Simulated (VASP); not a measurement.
# Pd3PtSe4 (F-43m) in VASP: relaxation of cell and atoms with PBE

Aim: the relaxation of cell and atoms of Pd3PtSe4 with PBE.

All numbers are computed with VASP 6.6.1; they aren't measurements. Logs are shortened: lines on timing, memory, paths and dates and some standing lists are left out, and cuts for length are marked.

## (1) The cell of the first run

It takes space group F-43m (No. 216, cubic). The conventional cell has a = 9.093 Å, b = 9.093 Å, c = 9.093 Å, α = 90.00°, β = 90.00°, γ = 90.00°. Within 2.7 Å of Pd (site symmetry -43m) lie 4 Se at 2.06 Å. Pd (site symmetry -43m) has 4 Se at 1.88 Å within 2.5 Å. Pd (site symmetry -43m) has 12 Se at 3.79 Å and 10 Pd at 3.94 to 4.55 Å and 4 Pt at 3.94 Å within 5.0 Å. Pt (site symmetry -43m) has 12 Se at 3.75 Å and 14 Pd at 3.94 to 4.55 Å within 4.9 Å. Within 2.5 Å of Se (site symmetry 3m) lie 2 Pd at 1.88 to 2.06 Å.

The cell was generated, and may not be a known phase.

## (2) Relaxation of cell and atoms, PBE

File INCAR:

```
PREC = Accurate ; ENCUT = 500
EDIFF = 1E-7 ; ISMEAR = 0
SIGMA = 0.15 ; LREAL = F
LASPH = T ; NELM = 120
ALGO = Normal ; ISIF = 3
LWAVE = F ; LCHARG = F
GGA = PE ; IBRION = 2
NSW = 36 ; EDIFFG = -0.08
GGA_COMPAT = F ; NELMIN = 4
KPAR = 2
```

File KPOINTS:

```
Automatic mesh
0
Gamma
  2 2 2
```

File POSCAR:

```
Pd3PtSe4
1.0
    0.0000000000      4.5463439800      4.5463439800
    4.5463439800      0.0000000000      4.5463439800
    4.5463439800      4.5463439800      0.0000000000
Pd Pt Se
3 1 4
Direct
    0.7500000000      0.7500000000      0.7500000000
    0.0000000000      0.0000000000      0.0000000000
    0.5000000000      0.5000000000      0.5000000000
    0.2500000000      0.2500000000      0.2500000000
    0.8808485700      0.8808485700      0.8808485700
    0.8808485700      0.8808485700      0.3574542900
    0.8808485700      0.3574542900      0.8808485700
    0.3574542900      0.8808485700      0.8808485700
```

Potentials or basis: VASP PAW PBE potentials, release 64 (Pd, Pt, Se).

Started as:

```bash
> cat potpaw_PBE.64/Pd/POTCAR potpaw_PBE.64/Pt/POTCAR potpaw_PBE.64/Se/POTCAR > POTCAR
> mpirun -np 8 vasp_std > vasp.out
```

OUTCAR:

```text
PREC = Accurate
   ENCUT = 500
   EDIFF = 1E-7
   ISMEAR = 0
   LREAL = F
   LASPH = T
   NELM = 120
   ISIF = 3
   GGA = PE
   IBRION = 2
   NSW = 36
   EDIFFG = -0.08
   NELMIN = 4

 ion  position               nearest neighbor table
   1  0.750  0.750  0.750-   5 2.06   6 2.06   7 2.06   8 2.06
   2  0.000  0.000  0.000-   6 1.88   7 1.88   8 1.88   5 1.88
   3  0.500  0.500  0.500-
   4  0.250  0.250  0.250-
   5  0.881  0.881  0.881-   2 1.88   1 2.06
   6  0.881  0.881  0.357-   2 1.88   1 2.06
   7  0.881  0.357  0.881-   2 1.88   1 2.06
   8  0.357  0.881  0.881-   2 1.88   1 2.06

  LATTYP: Found a face centered cubic cell.
 ALAT       =     9.0926879600

  Lattice vectors:

 A1 = (   0.0000000000,   4.5463439800,   4.5463439800)
 A2 = (   4.5463439800,   0.0000000000,   4.5463439800)
 A3 = (   4.5463439800,   4.5463439800,   0.0000000000)

Analysis of symmetry for initial positions (statically):
=====================================================================
 Subroutine PRICEL returns:
 Original cell was already a primitive cell.

 Routine SETGRP: Setting up the symmetry group for a
 face centered cubic supercell.

 Subroutine GETGRP returns: Found 24 space group operations
 (whereof 24 operations were pure point group operations)
 out of a pool of 48 trial point group operations.

The static configuration has the point symmetry T_d .

Analysis of symmetry for dynamics (positions and initial velocities):
=====================================================================
 Subroutine PRICEL returns:
 Original cell was already a primitive cell.

 Routine SETGRP: Setting up the symmetry group for a
 face centered cubic supercell.

 Subroutine GETGRP returns: Found 24 space group operations
 (whereof 24 operations were pure point group operations)
 out of a pool of 48 trial point group operations.

The dynamic configuration has the point symmetry T_d .

 Subroutine INISYM returns: Found 24 space group operations
 (whereof 24 operations are pure point group operations),
 and found     1 'primitive' translations

----------------------------------------------------------------------------------------

                                     Primitive cell

  volume of cell :     187.9390

  direct lattice vectors                    reciprocal lattice vectors
     0.000000000  4.546343980  4.546343980    -0.109978480  0.109978480  0.109978480
     4.546343980  0.000000000  4.546343980     0.109978480 -0.109978480  0.109978480
     4.546343980  4.546343980  0.000000000     0.109978480  0.109978480 -0.109978480

  length of vectors
     6.429501316  6.429501316  6.429501316     0.190488315  0.190488315  0.190488315

  position of ions in fractional coordinates (direct lattice)
     0.750000000  0.750000000  0.750000000
     0.000000000  0.000000000  0.000000000
     0.500000000  0.500000000  0.500000000
     0.250000000  0.250000000  0.250000000
     0.880848570  0.880848570  0.880848570
     0.880848570  0.880848570  0.357454290
     0.880848570  0.357454290  0.880848570
     0.357454290  0.880848570  0.880848570

  ion indices of the primitive-cell ions
   primitive index   ion index
                 1           1
                 2           2
                 3           3
                 4           4
                 5           5
                 6           6
                 7           7
                 8           8

----------------------------------------------------------------------------------------

 KPOINTS: Automatic mesh

Automatic generation of k-mesh.
 Grid dimensions read from file:
 generate k-points for:    2    2    2

 Generating k-lattice:

  Cartesian coordinates                     Fractional coordinates (reciprocal lattice)
    -0.054989240  0.054989240  0.054989240     0.500000000  0.000000000  0.000000000
     0.054989240 -0.054989240  0.054989240     0.000000000  0.500000000  0.000000000
     0.054989240  0.054989240 -0.054989240     0.000000000  0.000000000  0.500000000

  Length of vectors
     0.095244157  0.095244157  0.095244157

  Shift w.r.t. Gamma in fractional coordinates (k-lattice)
     0.000000000  0.000000000  0.000000000

 Subroutine IBZKPT returns following result:
 ===========================================

 Found      3 irreducible k-points:

 Following reciprocal coordinates:
            Coordinates               Weight
  0.000000  0.000000  0.000000      1.000000
  0.500000  0.000000  0.000000      4.000000
  0.500000  0.500000  0.000000      3.000000
   k-points           NKPTS =      3   k-points in BZ     NKDIM =      3   number of bands    NBANDS=     40
   number of dos      NEDOS =    301   number of ions     NIONS =      8
   total plane-waves  NPLWV = 110592
   dimension x,y,z NGX =    48 NGY =   48 NGZ =   48
   dimension x,y,z NGXF=    96 NGYF=   96 NGZF=   96
   ions per type =               3   1   4
   NGX,Y,Z   is equivalent  to a cutoff of  12.41, 12.41, 12.41 a.u.
   NGXF,Y,Z  is equivalent  to a cutoff of  24.82, 24.82, 24.82 a.u.
 SYSTEM =  unknown system
   PREC   = accura    normal or accurate (medium, high low for compatibility)
   ISTART =      0    job   : 0-new  1-cont  2-samecut
   ICHARG =      2    charge: 1-file 2-atom 10-const
   ISPIN  =      1    spin polarized calculation?
   LNONCOLLINEAR =      F non collinear calculations
   LSORBIT =      F    spin-orbit coupling
   LASPH  =      T    aspherical Exc in radial PAW
   ENCUT  =  500.0 eV  36.75 Ry    6.06 a.u.  11.72 11.72 11.72*2*pi/ulx,y,z
   NELM   =    120;   NELMIN=  4; NELMDL= -5     # of ELM steps
   EDIFF  = 0.1E-06   stopping-criterion for ELM
   LREAL  =      F    real-space projection
   EDIFFG = -.8E-01   stopping-criterion for IOM
   NSW    =     36    number of steps for IOM
   IBRION =      2    ionic relax: 0-MD 1-quasi-New 2-CG
   NFREE  =      1    steps in history (QN), initial steepest desc. (CG)
   ISIF   =      3    stress and relaxation
   ISYM   =      2    0-nonsym 1-usesym 2-fastsym
   POTIM  = 0.5000    time-step for ionic-motion
   TEBEG  =    0.0;   TEEND  =   0.0 temperature during run
   PSTRESS=    0.0 pullay stress
   NELECT =      64.0000    total number of electrons
   NUPDOWN=      -1.0000    fix difference up-down
   EMIN   =  10.00;   EMAX   =-10.00  energy-range for DOS
   EFERMI =   0.00;   METHOD = LEGACY
   ISMEAR =     0;   SIGMA  =   0.15  broadening in eV -4-tet -1-fermi 0-gaus
   EFERMI_NEDOS =   21; number of points for ismear=-14 and -15
   IALGO  =     38    algorithm
   IMIX   =      4    mixing-type and parameters
     AMIX     =   0.40;   BMIX     =  1.00
     AMIX_MAG =   1.60;   BMIX_MAG =  1.00
  volume/ion in A,a.u.               =      23.49       158.53
  Fermi-wavevector in a.u.,A,eV,Ry     =   1.143218  2.160369 17.782111  1.306948
  Thomas-Fermi vector in A             =   2.279914
   LORBIT       =      0    0 simple, 1 ext, 2 COOP (PROOUT), +10 PAW based schemes
   GGA     = PE    functional components
   LHFCALC =     F    Hartree Fock is set to
   AEXX    =    0.0000 exact exchange contribution
   IVDW    =     0    specifies the selected vdW correction
   LEPSILON=     F    determine dielectric tensor
   LRPA    =     F    only Hartree local field effects (RPA)
 conjugate gradient relaxation of ions
 non-spin polarized calculation
 Gauss-broadening in eV      SIGMA  =   0.15
  energy-cutoff  :      500.00
  volume of cell :      187.94
 maximum number of plane-waves:      4802
 NGX is ok and might be reduce to    48

--------------------------------------- Ionic step        1  -------------------------------------------

 number of electron      63.9999998 magnetization

 Free energy of the ion-electron system (eV)
  ---------------------------------------------------
  ext. energy  EPLUGINS =         0.00000000
  ---------------------------------------------------
  free energy    TOTEN  =        -8.55554023 eV

  energy without entropy =       -8.40213199  energy(sigma->0) =       -8.47883611

------------------------ aborting loop because EDIFF is reached ----------------------------------------

  FORCE on cell =-STRESS in cart. coord.  units (eV):
  Direction    XX          YY          ZZ          XY          YZ          ZX
  --------------------------------------------------------------------------------------
  -------------------------------------------------------------------------------------
  Total       70.4498376     70.4498376     70.4498376      0.0000000      0.0000000      0.0000000
  in kB      600.5839307    600.5839307    600.5839307      0.0000000      0.0000000      0.0000000
  external PRESSURE =     600.5839307 kB  Pullay stress =       0.0000000 kB
[... 107 lines left out ...]
  FREE ENERGIE OF THE ION-ELECTRON SYSTEM (eV)
  ---------------------------------------------------
  free  energy   TOTEN  =       -17.0592094424 eV

  energy  without entropy=      -16.5936368521  energy(sigma->0) =      -16.82642315

 E-fermi :   0.0015     XC(G=0):  -7.3825

 val. band max:       -0.0171742966   @ k =   0.5000   0.5000   0.0000
 cond. band min:       0.0238448039   @ k =   0.5000   0.0000   0.0000
 fundamental gap:      0.0410191005
 Fermi energy:         0.0014672491

 k-point     1 :       0.0000    0.0000    0.0000
  band No.  band energies     occupation
      1     -12.8170      2.00000
      2     -12.2482      2.00000
      3     -12.2482      2.00000
      4     -12.2482      2.00000
      5      -5.1882      2.00000
      6      -4.9906      2.00000
[... 118 lines left out ...]
     39       4.7833      0.00000
     40       4.7833      0.00000

[... ionic steps 4 to 18 ...]

--------------------------------------- Ionic step       19  -------------------------------------------

 number of electron      64.0000019 magnetization

------------------------ aborting loop because EDIFF is reached ----------------------------------------

  FORCE on cell =-STRESS in cart. coord.  units (eV):
  Direction    XX          YY          ZZ          XY          YZ          ZX
  --------------------------------------------------------------------------------------
  -------------------------------------------------------------------------------------
  Total       -0.0853203     -0.0853203     -0.0853203     -0.0000000      0.0000000     -0.0000000
  in kB       -0.4284201     -0.4284201     -0.4284201     -0.0000000      0.0000000     -0.0000000
  external PRESSURE =      -0.4284201 kB  Pullay stress =       0.0000000 kB
[... 69 lines left out ...]
  energy  without entropy=      -24.4791689480  energy(sigma->0) =      -24.62244849

--------------------------------------- Ionic step       21  -------------------------------------------

 number of electron      64.0000022 magnetization

 Free energy of the ion-electron system (eV)
  ---------------------------------------------------
  ext. energy  EPLUGINS =         0.00000000
  ---------------------------------------------------
  free energy    TOTEN  =       -24.76738026 eV

  energy without entropy =      -24.48134733  energy(sigma->0) =      -24.62436380

 E-fermi :  -0.0654     XC(G=0):  -7.3384

 val. band max:       -0.0888989622   @ k =   0.5000   0.5000   0.0000
 cond. band min:      -0.0417280917   @ k =   0.5000   0.0000   0.0000
 fundamental gap:      0.0471708705
 Fermi energy:        -0.0653868928

 k-point     1 :       0.0000    0.0000    0.0000
  band No.  band energies     occupation
      1     -12.8402      2.00000
      2     -12.2838      2.00000
      3     -12.2838      2.00000
      4     -12.2838      2.00000
      5      -5.2031      2.00000
      6      -4.9936      2.00000
[... 153 lines left out ...]
  FREE ENERGIE OF THE ION-ELECTRON SYSTEM (eV)
  ---------------------------------------------------
  free  energy   TOTEN  =       -24.7673802596 eV

  energy  without entropy=      -24.4813473309  energy(sigma->0) =      -24.62436380

 reached required accuracy - stopping structural energy minimisation
```

Wall time 3 min (8 MPI ranks of Intel Xeon Platinum 8488C (Sapphire Rapids), shared host); peak memory 0.21 GiB.

Results:

```yaml
Free_energy: -24.7674 eV
Relaxed_volume: 39.83 Å³/atom
Relaxed_cell: a = 7.666 Å, b = 7.666 Å, c = 7.666 Å, α = 60.00°, β = 60.00°, γ = 60.00°
Space_group_after_relaxing_to_0.1_Å: F-43m (No. 216)
Energy_gained_by_relaxing: 2026.5 meV/atom
Ionic_steps: 21
Pressure_after_relaxing: 0.0 GPa
Band_gap_on_the_k_mesh: 0.05 eV (least direct gap 0.10 eV)
```

The path:
```
step  energy change (eV)  largest force (eV/Å)  pressure (GPa)  volume (Å³)
   1              0.0000               12.2129           60.06       187.94
   2             -8.4969                6.0520            3.26       543.64
   3             -8.5037                6.0571            3.27       542.88
   4             -7.0270                1.2471           -5.76       723.95
   5            -10.1007                0.9854           -1.66       608.25
   6            -10.1204                1.2607           -1.35       602.06
   7            -10.1220                1.3913           -1.21       599.31
   8            -10.7300                1.5445           -0.93       558.26
   9            -12.6635                2.3484           -1.05       446.44
  10            -15.2220                0.1427            7.65       269.65
  11            -14.5436                3.4464           -0.07       356.87
  12            -15.5598                2.9358            1.86       311.23
  13            -15.6578                2.1119            4.06       289.94
  14            -15.7756                0.3399            4.55       284.54
  15            -15.8162                0.5064            4.25       286.33
  16            -16.0345                0.4000            2.63       296.45
  17            -16.2035                0.2483            0.34       315.22
  18            -16.2074                0.2275            0.02       318.41
  19            -16.2074                0.2233           -0.04       319.08
  20            -16.2102                0.1363           -0.03       318.90
  21            -16.2118                0.0017           -0.01       318.62
```

Final structure:
```yaml
crystal:
  lattice:
    - [0.00000, 5.42099, 5.42099]
    - [5.42099, 0.00000, 5.42099]
    - [5.42099, 5.42099, 0.00000]
  atoms:
    - { symbol: Pd, position: [0.75000, 0.75000, 0.75000] }
    - { symbol: Pd, position: [0.00000, 0.00000, 0.00000] }
    - { symbol: Pd, position: [0.50000, 0.50000, 0.50000] }
    - { symbol: Pt, position: [0.25000, 0.25000, 0.25000] }
    - { symbol: Se, position: [0.87495, 0.87495, 0.87495] }
    - { symbol: Se, position: [0.87495, 0.87495, 0.37516] }
    - { symbol: Se, position: [0.87495, 0.37516, 0.87495] }
    - { symbol: Se, position: [0.37516, 0.87495, 0.87495] }
```

Levels at points of the mesh, in eV from the valence-band top:
| k point | band 28 | band 29 | band 30 | band 31 | band 32 | band 33 | band 34 | band 35 | band 36 | band 37 |
| --- | --- | --- | --- | --- | --- | --- | --- | --- | --- | --- |
| (0.00, 0.00, 0.00) | -0.20 | -0.20 | -0.15 | -0.15 | -0.15 | 0.35 | 0.35 | 1.88 | 1.98 | 1.98 |
| (0.50, 0.00, 0.00) | -0.20 | -0.19 | -0.19 | -0.06 | -0.06 | 0.05 | 0.05 | 0.49 | 1.63 | 1.63 |
| (0.50, 0.50, 0.00) | -0.22 | -0.15 | -0.14 | -0.14 | 0.00 | 0.11 | 0.15 | 0.74 | 1.07 | 1.07 |

Caveat: the k points lie up to 0.50 Å⁻¹ apart in the final cell; the volume moved by over 15 % at a fixed basis, so the end points are rough; spin-orbit coupling is left out, which moves the levels of the heavy elements. A k mesh can miss the band edges.
